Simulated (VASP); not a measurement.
# Mg2Si3 (P-3m1) in VASP: further runs, part 2 of 2

VASP 6.6.1. Earlier steps stand in the parts before.

**3. Relaxation of cell and atoms, PBE**

This run uses another cell than the first one, of 19.15 Å³/atom.

INCAR reads:

```
SYSTEM = Mg2Si3
PREC = Accurate
ENCUT = 600
EDIFF = 1E-6
ISMEAR = 0
SIGMA = 0.1
LREAL = .False.
LASPH = .True.
NELM = 80
ALGO = Normal
ISIF = 3
LWAVE = .False.
LCHARG = .False.
GGA = PE
IBRION = 2
NSW = 100
EDIFFG = -0.01
```

KPOINTS reads:

```
Automatic mesh
0
Gamma
  12 12 8
  0 0 0
```

POSCAR reads:

```
Mg2Si3
1.0
    4.5072804120      0.0000000000      0.0000000000
   -2.2536402060      3.9034193388      0.0000000000
    0.0000000000      0.0000000000      5.4421254356
Mg Si
2 3
Direct
    0.3333333333      0.6666666667      0.1380000000
    0.6666666667      0.3333333333      0.8620000000
    0.0000000000      0.0000000000      0.0000000000
    0.3333333333      0.6666666667      0.6250000000
    0.6666666667      0.3333333333      0.3750000000
```

Potentials or basis: VASP PAW PBE potentials, release 64 (Mg, Si).

Run with:

```
> cat potpaw_PBE.64/Mg/POTCAR potpaw_PBE.64/Si/POTCAR > POTCAR
> mpirun -np 1 vasp_std > vasp.out
```

OUTCAR:

```text
SYSTEM = Mg2Si3
   PREC = Accurate
   ENCUT = 600
   EDIFF = 1E-6
   ISMEAR = 0
   LREAL = .False.
   LASPH = .True.
   NELM = 80
   ISIF = 3
   GGA = PE
   IBRION = 2
   NSW = 100
   EDIFFG = -0.01

 ion  position               nearest neighbor table
   1  0.333  0.667  0.138-   4 2.65   3 2.71   3 2.71   3 2.71   4 2.79   5 2.90   5 2.90   5 2.90
                             2 3.00   2 3.00   2 3.00
   2  0.667  0.333  0.862-   5 2.65   3 2.71   3 2.71   3 2.71   5 2.79   4 2.90   4 2.90   4 2.90
                             1 3.00   1 3.00   1 3.00
   3  0.000  0.000  0.000-   1 2.71   2 2.71   2 2.71   1 2.71   2 2.71   1 2.71
   4  0.333  0.667  0.625-   1 2.65   1 2.79   2 2.90   2 2.90   2 2.90   5 2.94   5 2.94   5 2.94

   5  0.667  0.333  0.375-   2 2.65   2 2.79   1 2.90   1 2.90   1 2.90   4 2.94   4 2.94   4 2.94

  LATTYP: Found a hexagonal cell.
 ALAT       =     4.5072804120
 C/A-ratio  =     1.2074077799

  Lattice vectors:

 A1 = (   4.5072804120,   0.0000000000,   0.0000000000)
 A2 = (  -2.2536402060,   3.9034193388,   0.0000000000)
 A3 = (   0.0000000000,   0.0000000000,   5.4421254356)

Analysis of symmetry for initial positions (statically):
=====================================================================
 Subroutine PRICEL returns:
 Original cell was already a primitive cell.

 Routine SETGRP: Setting up the symmetry group for a
 hexagonal supercell.

 Subroutine GETGRP returns: Found 12 space group operations
 (whereof 12 operations were pure point group operations)
 out of a pool of 24 trial point group operations.

The static configuration has the point symmetry D_3d.

Analysis of symmetry for dynamics (positions and initial velocities):
=====================================================================
 Subroutine PRICEL returns:
 Original cell was already a primitive cell.

 Routine SETGRP: Setting up the symmetry group for a
 hexagonal supercell.

 Subroutine GETGRP returns: Found 12 space group operations
 (whereof 12 operations were pure point group operations)
 out of a pool of 24 trial point group operations.

The dynamic configuration has the point symmetry D_3d.

 Subroutine INISYM returns: Found 12 space group operations
 (whereof 12 operations are pure point group operations),
 and found     1 'primitive' translations

----------------------------------------------------------------------------------------

                                     Primitive cell

  volume of cell :      95.7477

  direct lattice vectors                    reciprocal lattice vectors
     4.507280412  0.000000000  0.000000000     0.221863276  0.128092822  0.000000000
    -2.253640206  3.903419339  0.000000000     0.000000000  0.256185645  0.000000000
     0.000000000  0.000000000  5.442125436     0.000000000  0.000000000  0.183751737

  length of vectors
     4.507280412  4.507280412  5.442125436     0.256185645  0.256185645  0.183751737

  position of ions in fractional coordinates (direct lattice)
     0.333333333  0.666666667  0.138000000
     0.666666667  0.333333333  0.862000000
     0.000000000  0.000000000  0.000000000
     0.333333333  0.666666667  0.625000000
     0.666666667  0.333333333  0.375000000

  ion indices of the primitive-cell ions
   primitive index   ion index
                 1           1
                 2           2
                 3           3
                 4           4
                 5           5

----------------------------------------------------------------------------------------
[... 76 lines left out ...]
   ISIF   =      3    stress and relaxation
   ISYM   =      2    0-nonsym 1-usesym 2-fastsym
   POTIM  = 0.5000    time-step for ionic-motion
   TEBEG  =    0.0;   TEEND  =   0.0 temperature during run
   PSTRESS=    0.0 pullay stress
   NELECT =      16.0000    total number of electrons
   NUPDOWN=      -1.0000    fix difference up-down
   EMIN   =  10.00;   EMAX   =-10.00  energy-range for DOS
   EFERMI =   0.00;   METHOD = LEGACY
   ISMEAR =     0;   SIGMA  =   0.10  broadening in eV -4-tet -1-fermi 0-gaus
   EFERMI_NEDOS =   21; number of points for ismear=-14 and -15
   IALGO  =     38    algorithm
   IMIX   =      4    mixing-type and parameters
     AMIX     =   0.40;   BMIX     =  1.00
     AMIX_MAG =   1.60;   BMIX_MAG =  1.00
  volume/ion in A,a.u.               =      19.15       129.23
  Fermi-wavevector in a.u.,A,eV,Ry     =   0.901721  1.704005 11.062901  0.813100
  Thomas-Fermi vector in A             =   2.024836
   LORBIT       =      0    0 simple, 1 ext, 2 COOP (PROOUT), +10 PAW based schemes
   GGA     = PE    functional components
   LHFCALC =     F    Hartree Fock is set to
   AEXX    =    0.0000 exact exchange contribution
   IVDW    =     0    specifies the selected vdW correction
   LEPSILON=     F    determine dielectric tensor
   LRPA    =     F    only Hartree local field effects (RPA)
 conjugate gradient relaxation of ions
 non-spin polarized calculation
 Gauss-broadening in eV      SIGMA  =   0.10
  energy-cutoff  :      600.00
  volume of cell :       95.75
 maximum number of plane-waves:      3228
   NGX = 17   NGY = 17   NGZ = 21

--------------------------------------- Ionic step        1  -------------------------------------------

 number of electron      15.9999999 magnetization

 Free energy of the ion-electron system (eV)
  ---------------------------------------------------
  ext. energy  EPLUGINS =         0.00000000
  ---------------------------------------------------
  free energy    TOTEN  =       -17.51228579 eV

  energy without entropy =      -17.50342293  energy(sigma->0) =      -17.50785436

------------------------ aborting loop because EDIFF is reached ----------------------------------------

  FORCE on cell =-STRESS in cart. coord.  units (eV):
  Direction    XX          YY          ZZ          XY          YZ          ZX
  --------------------------------------------------------------------------------------
  -------------------------------------------------------------------------------------
  Total       -0.8746851     -0.8746851      1.4586494      0.0000000      0.0000000      0.0000000
  in kB      -14.6363901    -14.6363901     24.4080545      0.0000000      0.0000000      0.0000000
  external PRESSURE =      -1.6215753 kB  Pullay stress =       0.0000000 kB
[... 98 lines left out ...]
  FREE ENERGIE OF THE ION-ELECTRON SYSTEM (eV)
  ---------------------------------------------------
  free  energy   TOTEN  =       -17.5984519848 eV

  energy  without entropy=      -17.5898128200  energy(sigma->0) =      -17.59413240

 E-fermi :   4.5242     XC(G=0):  -9.0224

 val. band max:        4.5241636612   @ k =   0.4167   0.0000   0.2500
 cond. band min:       4.5264491535   @ k =   0.5000   0.0000   0.2500
 fundamental gap:      0.0022854922
 Fermi energy:         4.5241748879

 k-point     1 :       0.0000    0.0000    0.0000
  band No.  band energies     occupation
      1      -7.6017      2.00000
      2      -3.8413      2.00000
      3      -1.7872      2.00000
      4       2.5607      2.00000
      5       2.5607      2.00000
      6       2.6176      2.00000
      7       3.9313      2.00000
      8       4.8695      0.00000
      9       6.3113      0.00000
     10       6.3113      0.00000
     11       6.8808      0.00000
     12       6.8808      0.00000
[... 333 lines left out ...]
      1      -7.2754      2.00000
      2      -3.5756      2.00000
      3      -1.3612      2.00000
      4       0.4879      2.00000
      5       2.0487      2.00000
      6       2.4758      2.00000
      7       4.3188      1.99631
      8       5.0369      0.00000
      9       5.5377      0.00000
     10       6.0906      0.00000
     11       6.8999      0.00000
     12       7.6291      0.00000

 [... further k-points ...]

[... ionic steps 4 to 27 ...]

--------------------------------------- Ionic step       28  -------------------------------------------

 number of electron      16.0000000 magnetization

------------------------ aborting loop because EDIFF is reached ----------------------------------------
[... 73 lines left out ...]
--------------------------------------- Ionic step       30  -------------------------------------------

 number of electron      16.0000000 magnetization

 Free energy of the ion-electron system (eV)
  ---------------------------------------------------
  ext. energy  EPLUGINS =         0.00000000
  ---------------------------------------------------
  free energy    TOTEN  =       -18.65068423 eV

  energy without entropy =      -18.64561537  energy(sigma->0) =      -18.64814980

 E-fermi :   4.9149     XC(G=0):  -9.3250

 val. band max:        4.9137628258   @ k =   0.0000   0.1667   0.2500
 cond. band min:       4.9202884280   @ k =   0.0000   0.3333   0.2500
 fundamental gap:      0.0065256022
 Fermi energy:         4.9149409755

 k-point     1 :       0.0000    0.0000    0.0000
  band No.  band energies     occupation
      1      -6.8286      2.00000
      2      -3.9714      2.00000
      3      -1.7689      2.00000
      4       2.5910      2.00000
      5       3.4705      2.00000
      6       4.4631      2.00000
      7       4.4631      2.00000
      8       7.3403      0.00000
      9       7.3403      0.00000
     10       7.4403      0.00000
     11       8.2325      0.00000
     12       8.2325      0.00000
[... 377 lines left out ...]
  FREE ENERGIE OF THE ION-ELECTRON SYSTEM (eV)
  ---------------------------------------------------
  free  energy   TOTEN  =       -18.6506842311 eV

  energy  without entropy=      -18.6456153658  energy(sigma->0) =      -18.64814980

 reached required accuracy - stopping structural energy minimisation
```

OSZICAR:

```text
N       E                     dE             d eps       ncg     rms          rms(c)
DAV:   1     0.295178289846E+02    0.29518E+02   -0.61880E+03  3144   0.117E+03
DAV:   2    -0.152916823436E+02   -0.44810E+02   -0.41191E+02  3992   0.134E+02
DAV:   3    -0.176382928994E+02   -0.23466E+01   -0.22161E+01  4164   0.270E+01
[... 245 lines left out ...]
DAV:   5    -0.186506760152E+02    0.52935E-06   -0.19211E-07  1856   0.330E-03
  29 F= -.18650676E+02 E0= -.18648136E+02  d E =-.382544E-03
       N       E                     dE             d eps       ncg     rms          rms(c)
DAV:   1    -0.186506846337E+02   -0.80892E-05   -0.23760E-04  3428   0.979E-02    0.665E-03
DAV:   2    -0.186506847110E+02   -0.77297E-07   -0.12645E-05  3896   0.241E-02    0.327E-03
DAV:   3    -0.186506842311E+02    0.47994E-06   -0.10585E-06  2108   0.602E-03
  30 F= -.18650684E+02 E0= -.18648150E+02  d E =-.390760E-03
```

It took 68 min on 1 thread of Intel Xeon 8259CL, shared host; peak memory 0.42 GiB.

Results:

| Quantity | Value |
| --- | --- |
| Free energy | -18.6507 eV |
| Relaxed volume | 19.98 Å³/atom |
| Relaxed cell | a = 3.685 Å, b = 3.685 Å, c = 8.494 Å, α = 90.00°, β = 90.00°, γ = 120.00° |
| Space group after relaxing (to 0.1 Å) | P-3m1 (No. 164) |
| Energy gained by relaxing | 227.7 meV/atom |
| Ionic steps | 30 |
| Pressure after relaxing | 0.0 GPa |
| Largest force after relaxing | 0.007 eV/Å |
| Band gap on the k mesh | zero (bands 8 and 9 overlap by 4.19 eV) |

Forces in eV/Å, atoms in the order of the input:
```
Mg   0.000  0.000 -0.006
Mg   0.000  0.000  0.006
Si   0.000  0.000  0.000
Si   0.000  0.000 -0.007
Si   0.000  0.000  0.007
```

Step by step:
| step | energy change (eV) | largest force (eV/Å) | pressure (GPa) | volume (Å³) |
| --- | --- | --- | --- | --- |
| 1 | 0.0000 | 0.2437 | -0.16 | 95.75 |
| 2 | -0.0358 | 0.2468 | -0.12 | 95.46 |
| 3 | -0.0862 | 0.4218 | 0.57 | 94.45 |
| 4 | -0.0897 | 0.5143 | 0.82 | 94.11 |
| 5 | -0.1238 | 0.4412 | 0.33 | 94.97 |
| 6 | -0.1920 | 0.2442 | -0.82 | 97.52 |
| 7 | -0.2233 | 0.8752 | -2.11 | 102.36 |
| 8 | -0.2304 | 0.8821 | -2.16 | 102.53 |
| 9 | -0.2527 | 0.9055 | -2.28 | 103.01 |
| 10 | -0.2970 | 0.9654 | -2.48 | 103.94 |
| 11 | -0.3738 | 1.0706 | -2.73 | 105.60 |
| 12 | -0.4274 | 1.4126 | -2.43 | 108.21 |
| 13 | -0.5307 | 1.4208 | -2.27 | 108.63 |
| 14 | -0.5383 | 1.6276 | -1.95 | 108.74 |
| 15 | -0.5413 | 1.5520 | -2.11 | 108.72 |
| 16 | -0.6616 | 1.4458 | -2.01 | 107.64 |
| 17 | -0.9511 | 0.9478 | -1.49 | 104.43 |
| 18 | -1.0608 | 0.7334 | 0.48 | 98.21 |
| 19 | -1.1025 | 0.0762 | -0.38 | 100.42 |
| 20 | -1.1028 | 0.1226 | -0.32 | 100.25 |
| 21 | -1.1135 | 0.0697 | -0.14 | 100.06 |
| 22 | -1.1297 | 0.1249 | 0.46 | 99.45 |
| 23 | -1.1300 | 0.1630 | 0.57 | 99.34 |
| 24 | -1.1344 | 0.0993 | -0.03 | 100.15 |
| 25 | -1.1347 | 0.1046 | -0.22 | 100.43 |
| 26 | -1.1361 | 0.0880 | -0.14 | 100.24 |
| 27 | -1.1380 | 0.0439 | 0.06 | 99.77 |
| 28 | -1.1380 | 0.0518 | 0.10 | 99.70 |
| 29 | -1.1384 | 0.0133 | 0.03 | 99.87 |
| 30 | -1.1384 | 0.0069 | 0.02 | 99.90 |

Final structure:
```yaml
crystal:
  lattice:
    - [3.68514, 0.00000, 0.00000]
    - [-1.84257, 3.19142, 0.00000]
    - [0.00000, 0.00000, 8.49410]
  atoms:
    - { symbol: Mg, position: [0.33333, 0.66667, 0.21292] }
    - { symbol: Mg, position: [0.66667, 0.33333, 0.78708] }
    - { symbol: Si, position: [0.00000, 0.00000, 0.00000] }
    - { symbol: Si, position: [0.33333, 0.66667, 0.55842] }
    - { symbol: Si, position: [0.66667, 0.33333, 0.44158] }
```

Levels at points of the mesh, in eV from the Fermi level:
```tsv
k point	band 6	band 7	band 8	band 9	band 10	band 11
(0.00, 0.00, 0.00)	-0.45	-0.45	2.43	2.43	2.53	3.32
(0.50, 0.00, 0.00)	-2.93	-2.23	-0.14	0.84	0.92	2.18
(0.00, 0.00, 0.50)	-0.45	1.11	2.48	2.50	2.50	3.18
(0.50, 0.00, 0.50)	-2.22	-2.05	-1.68	0.07	0.75	1.15
```

Caveat: a cell axis changed by over 15 % at a fixed basis, so the end point is rough.

The gap in the log of VASP goes by the Fermi energy; the results here count the filled bands.